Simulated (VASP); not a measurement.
# ScAl3 (Pm-3m) in VASP: single point with PBEsol

Aim: the single point of ScAl3 with PBEsol.

All numbers are computed with VASP 6.6.1; they aren't measurements. Logs are shortened: lines on timing, memory, paths and dates and some standing lists are left out, and cuts for length are marked.

### Step 1. The cell of the first run

Symmetry: Pm-3m, No. 221, cubic system. Conventional cell: a = 3.999 Å, b = 3.999 Å, c = 3.999 Å, α = 90.00°, β = 90.00°, γ = 90.00°. Within 3.7 Å of Sc (site symmetry m-3m) lie 12 Al at 2.83 Å. Within 3.7 Å of Al (site symmetry 4/mmm) lie 4 Sc at 2.83 Å and 8 Al at 2.83 Å.

### Step 2. Single point, PBEsol

Input file INCAR:

```
SYSTEM = ScAl3
ALGO = Normal
EDIFF = 1E-6
ENCUT = 500
GGA = PS
GGA_COMPAT = .FALSE.
ISIF = 2
ISMEAR = 0
LASPH = .TRUE.
LCHARG = .FALSE.
LREAL = .FALSE.
LWAVE = .FALSE.
NBANDS = 18
NELM = 120
PREC = Accurate
SIGMA = 0.1
```

Input file KPOINTS:

```
k-points
0
G
  4 4 4
  0 0 0
```

Input file POSCAR:

```
ScAl3
1.0
    3.9989650029      0.0000000000      0.0000000000
    0.0000000000      3.9989650029      0.0000000000
    0.0000000000      0.0000000000      3.9989650029
Sc Al
1 3
Direct
    0.0000000000      0.0000000000      0.0000000000
    0.5000000000      0.5000000000      0.0000000000
    0.5000000000      0.0000000000      0.5000000000
    0.0000000000      0.5000000000      0.5000000000
```

Potentials or basis: VASP PAW PBE potentials, release 64 (Sc_sv, Al).

On the command line:

```sh
cat potpaw_PBE.64/Sc_sv/POTCAR potpaw_PBE.64/Al/POTCAR > POTCAR
mpirun -np 1 vasp_std > vasp.out
```

OUTCAR:

```text
SYSTEM = ScAl3
   EDIFF = 1E-6
   ENCUT = 500
   GGA = PS
   ISIF = 2
   ISMEAR = 0
   LASPH = .TRUE.
   LREAL = .FALSE.
   NELM = 120
   PREC = Accurate

 ion  position               nearest neighbor table
   1  0.000  0.000  0.000-   2 2.83   3 2.83   4 2.83   3 2.83   4 2.83   2 2.83   4 2.83   4 2.83
                             2 2.83   3 2.83   3 2.83   2 2.83
   2  0.500  0.500  0.000-   1 2.83   3 2.83   4 2.83   3 2.83   4 2.83   1 2.83   3 2.83   3 2.83
                             1 2.83   4 2.83   4 2.83   1 2.83
   3  0.500  0.000  0.500-   1 2.83   2 2.83   4 2.83   1 2.83   2 2.83   2 2.83   4 2.83   2 2.83
                             1 2.83   4 2.83   1 2.83   4 2.83
   4  0.000  0.500  0.500-   1 2.83   2 2.83   3 2.83   1 2.83   2 2.83   1 2.83   3 2.83   1 2.83
                             2 2.83   3 2.83   2 2.83   3 2.83

  LATTYP: Found a simple cubic cell.
 ALAT       =     3.9989650029

  Lattice vectors:

 A1 = (   3.9989650029,   0.0000000000,   0.0000000000)
 A2 = (   0.0000000000,   3.9989650029,   0.0000000000)
 A3 = (   0.0000000000,   0.0000000000,   3.9989650029)

Analysis of symmetry for initial positions (statically):
=====================================================================
 Subroutine PRICEL returns:
 Original cell was already a primitive cell.

 Routine SETGRP: Setting up the symmetry group for a
 simple cubic supercell.

 Subroutine GETGRP returns: Found 48 space group operations
 (whereof 48 operations were pure point group operations)
 out of a pool of 48 trial point group operations.

The static configuration has the point symmetry O_h .

Analysis of symmetry for dynamics (positions and initial velocities):
=====================================================================
 Subroutine PRICEL returns:
 Original cell was already a primitive cell.

 Routine SETGRP: Setting up the symmetry group for a
 simple cubic supercell.

 Subroutine GETGRP returns: Found 48 space group operations
 (whereof 48 operations were pure point group operations)
 out of a pool of 48 trial point group operations.

The dynamic configuration has the point symmetry O_h .

 Subroutine INISYM returns: Found 48 space group operations
 (whereof 48 operations are pure point group operations),
 and found     1 'primitive' translations

----------------------------------------------------------------------------------------

                                     Primitive cell

  volume of cell :      63.9503

  direct lattice vectors                    reciprocal lattice vectors
     3.998965003  0.000000000  0.000000000     0.250064704  0.000000000  0.000000000
     0.000000000  3.998965003  0.000000000     0.000000000  0.250064704  0.000000000
     0.000000000  0.000000000  3.998965003     0.000000000  0.000000000  0.250064704

  length of vectors
     3.998965003  3.998965003  3.998965003     0.250064704  0.250064704  0.250064704

  position of ions in fractional coordinates (direct lattice)
     0.000000000  0.000000000  0.000000000
     0.500000000  0.500000000  0.000000000
     0.500000000  0.000000000  0.500000000
     0.000000000  0.500000000  0.500000000

  ion indices of the primitive-cell ions
   primitive index   ion index
                 1           1
                 2           2
                 3           3
                 4           4

----------------------------------------------------------------------------------------

 KPOINTS: k-points

Automatic generation of k-mesh.
 Grid dimensions read from file:
 generate k-points for:    4    4    4

 Generating k-lattice:

  Cartesian coordinates                     Fractional coordinates (reciprocal lattice)
     0.062516176  0.000000000  0.000000000     0.250000000  0.000000000  0.000000000
     0.000000000  0.062516176  0.000000000     0.000000000  0.250000000  0.000000000
     0.000000000  0.000000000  0.062516176     0.000000000  0.000000000  0.250000000

  Length of vectors
     0.062516176  0.062516176  0.062516176

  Shift w.r.t. Gamma in fractional coordinates (k-lattice)
     0.000000000  0.000000000  0.000000000

 Subroutine IBZKPT returns following result:
 ===========================================

 Found     10 irreducible k-points:

 Following reciprocal coordinates:
            Coordinates               Weight
  0.000000  0.000000  0.000000      1.000000
  0.250000  0.000000  0.000000      6.000000
  0.500000  0.000000  0.000000      3.000000
  0.250000  0.250000  0.000000     12.000000
  0.500000  0.250000  0.000000     12.000000
  0.500000  0.500000  0.000000      3.000000
  0.250000  0.250000  0.250000      8.000000
  0.500000  0.250000  0.250000     12.000000
  0.500000  0.500000  0.250000      6.000000
  0.500000  0.500000  0.500000      1.000000
   k-points           NKPTS =     10   k-points in BZ     NKDIM =     10   number of bands    NBANDS=     18
   number of dos      NEDOS =    301   number of ions     NIONS =      4
   total plane-waves  NPLWV =  27000
   dimension x,y,z NGX =    30 NGY =   30 NGZ =   30
   dimension x,y,z NGXF=    60 NGYF=   60 NGZF=   60
   ions per type =               1   3
   NGX,Y,Z   is equivalent  to a cutoff of  12.47, 12.47, 12.47 a.u.
   NGXF,Y,Z  is equivalent  to a cutoff of  24.94, 24.94, 24.94 a.u.
 SYSTEM =  ScAl3
   PREC   = accura    normal or accurate (medium, high low for compatibility)
   ISTART =      0    job   : 0-new  1-cont  2-samecut
   ICHARG =      2    charge: 1-file 2-atom 10-const
   ISPIN  =      1    spin polarized calculation?
   LNONCOLLINEAR =      F non collinear calculations
   LSORBIT =      F    spin-orbit coupling
   LASPH  =      T    aspherical Exc in radial PAW
   ENCUT  =  500.0 eV  36.75 Ry    6.06 a.u.   7.29  7.29  7.29*2*pi/ulx,y,z
   NELM   =    120;   NELMIN=  2; NELMDL= -5     # of ELM steps
   EDIFF  = 0.1E-05   stopping-criterion for ELM
   LREAL  =      F    real-space projection
   EDIFFG = 0.1E-04   stopping-criterion for IOM
   NSW    =      0    number of steps for IOM
   IBRION =     -1    ionic relax: 0-MD 1-quasi-New 2-CG
   NFREE  =      0    steps in history (QN), initial steepest desc. (CG)
   ISIF   =      2    stress and relaxation
   ISYM   =      2    0-nonsym 1-usesym 2-fastsym
   POTIM  = 0.5000    time-step for ionic-motion
   TEBEG  =    0.0;   TEEND  =   0.0 temperature during run
   PSTRESS=    0.0 pullay stress
   NELECT =      20.0000    total number of electrons
   NUPDOWN=      -1.0000    fix difference up-down
   EMIN   =  10.00;   EMAX   =-10.00  energy-range for DOS
   EFERMI =   0.00;   METHOD = LEGACY
   ISMEAR =     0;   SIGMA  =   0.10  broadening in eV -4-tet -1-fermi 0-gaus
   EFERMI_NEDOS =   21; number of points for ismear=-14 and -15
   IALGO  =     38    algorithm
   IMIX   =      4    mixing-type and parameters
     AMIX     =   0.40;   BMIX     =  1.00
     AMIX_MAG =   1.60;   BMIX_MAG =  1.00
  volume/ion in A,a.u.               =      15.99       107.89
  Fermi-wavevector in a.u.,A,eV,Ry     =   1.111230  2.099920 16.800906  1.234832
  Thomas-Fermi vector in A             =   2.247791
   LORBIT       =      0    0 simple, 1 ext, 2 COOP (PROOUT), +10 PAW based schemes
   GGA     = PS    functional components
   LHFCALC =     F    Hartree Fock is set to
   AEXX    =    0.0000 exact exchange contribution
   IVDW    =     0    specifies the selected vdW correction
   LEPSILON=     F    determine dielectric tensor
   LRPA    =     F    only Hartree local field effects (RPA)
 non-spin polarized calculation
 Gauss-broadening in eV      SIGMA  =   0.10
  energy-cutoff  :      500.00
  volume of cell :       63.95
 maximum number of plane-waves:      1647
 NGX is ok and might be reduce to    30
   NGX = 15   NGY = 15   NGZ = 15

 number of electron      20.0000007 magnetization

 Free energy of the ion-electron system (eV)
  ---------------------------------------------------
  ext. energy  EPLUGINS =         0.00000000
  ---------------------------------------------------
  free energy    TOTEN  =       -20.58059035 eV

  energy without entropy =      -20.56329694  energy(sigma->0) =      -20.57194365

 E-fermi :   7.8531     XC(G=0): -10.7597

 val. band max:        7.8316430948   @ k =   0.5000   0.2500   0.2500
 cond. band min:       7.9663902724   @ k =   0.2500   0.2500   0.0000
 fundamental gap:      0.1347471777
 Fermi energy:         7.8531154608

 k-point     1 :       0.0000    0.0000    0.0000
  band No.  band energies     occupation
      1     -40.7008      2.00000
      2     -19.5281      2.00000
      3     -19.5281      2.00000
      4     -19.5281      2.00000
      5      -2.5593      2.00000
      6       5.0911      2.00000
[... 10 lines left out ...]
     17      13.4366      0.00000
     18      13.4366      0.00000

 k-point     2 :       0.2500    0.0000    0.0000
  band No.  band energies     occupation
      1     -40.6998      2.00000
      2     -19.5509      2.00000
      3     -19.5263      2.00000
      4     -19.5263      2.00000
      5      -1.9590      2.00000
      6       2.5486      2.00000
[... 10 lines left out ...]
     17      13.1219      0.00000
     18      14.0170      0.00000

 k-point     3 :       0.5000    0.0000    0.0000
  band No.  band energies     occupation
      1     -40.6988      2.00000
      2     -19.5737      2.00000
      3     -19.5245      2.00000
      4     -19.5245      2.00000
      5      -0.5809      2.00000
      6       0.2577      2.00000
[... 10 lines left out ...]
     17      12.1297      0.00000
     18      13.5389      0.00000

 k-point     4 :       0.2500    0.2500    0.0000
  band No.  band energies     occupation
      1     -40.6989      2.00000
      2     -19.5492      2.00000
      3     -19.5476      2.00000
      4     -19.5245      2.00000
      5      -1.3859      2.00000
      6       2.9525      2.00000
[... 81 lines left out ...]
      4     -19.5426      2.00000
      5       0.3502      2.00000
      6       1.4017      2.00000
[... 10 lines left out ...]
     17      13.6870      0.00000
     18      13.7328      0.00000

 k-point     9 :       0.5000    0.5000    0.2500
  band No.  band energies     occupation
      1     -40.6961      2.00000
      2     -19.5639      2.00000
      3     -19.5639      2.00000
      4     -19.5410      2.00000
      5       1.3616      2.00000
      6       2.4022      2.00000
[... 10 lines left out ...]
     17      12.1608      0.00000
     18      15.5513      0.00000

 k-point    10 :       0.5000    0.5000    0.5000
  band No.  band energies     occupation
      1     -40.6953      2.00000
      2     -19.5608      2.00000
      3     -19.5608      2.00000
      4     -19.5608      2.00000
      5       2.9065      2.00000
      6       2.9065      2.00000
[... 10 lines left out ...]
     17      12.2028      0.00000
     18      19.3544      0.00000

------------------------ aborting loop because EDIFF is reached ----------------------------------------

  FORCE on cell =-STRESS in cart. coord.  units (eV):
  Direction    XX          YY          ZZ          XY          YZ          ZX
  --------------------------------------------------------------------------------------
  -------------------------------------------------------------------------------------
  Total        2.2450709      2.2450709      2.2450709     -0.0000000     -0.0000000      0.0000000
  in kB       56.2468019     56.2468019     56.2468019     -0.0000000     -0.0000000      0.0000000
  external PRESSURE =      56.2468019 kB  Pullay stress =       0.0000000 kB

 VOLUME and BASIS-vectors are now :
 -----------------------------------------------------------------------------
  energy-cutoff  :      500.00
  volume of cell :       63.95
      direct lattice vectors                 reciprocal lattice vectors
     3.998965003  0.000000000  0.000000000     0.250064704  0.000000000  0.000000000
     0.000000000  3.998965003  0.000000000     0.000000000  0.250064704  0.000000000
     0.000000000  0.000000000  3.998965003     0.000000000  0.000000000  0.250064704

 POSITION                                       TOTAL-FORCE (eV/Angst)
 -----------------------------------------------------------------------------------
      0.00000      0.00000      0.00000         0.000000      0.000000      0.000000
      1.99948      1.99948      0.00000         0.000000      0.000000      0.000000
      1.99948      0.00000      1.99948         0.000000      0.000000      0.000000
      0.00000      1.99948      1.99948         0.000000      0.000000      0.000000
 -----------------------------------------------------------------------------------
    total drift:                                0.000000     -0.000000      0.000000

  FREE ENERGIE OF THE ION-ELECTRON SYSTEM (eV)
  ---------------------------------------------------
  free  energy   TOTEN  =       -20.5805903504 eV

  energy  without entropy=      -20.5632969399  energy(sigma->0) =      -20.57194365
```

Wall time 12 s (1 thread of Intel Xeon 6975P-C (Granite Rapids), shared host); peak memory 0.16 GiB.

Results:

* Free energy: -20.5806 eV
* Pressure: 5.6 GPa
* Band gap on the k mesh: zero (band 10 reaches 8.92 eV, above the bottom of band 11 at 4.80 eV)

Caveat: the k points lie up to 0.39 Å⁻¹ apart; the PAW data sets were made with another functional, which shifts forces and pressure a little.
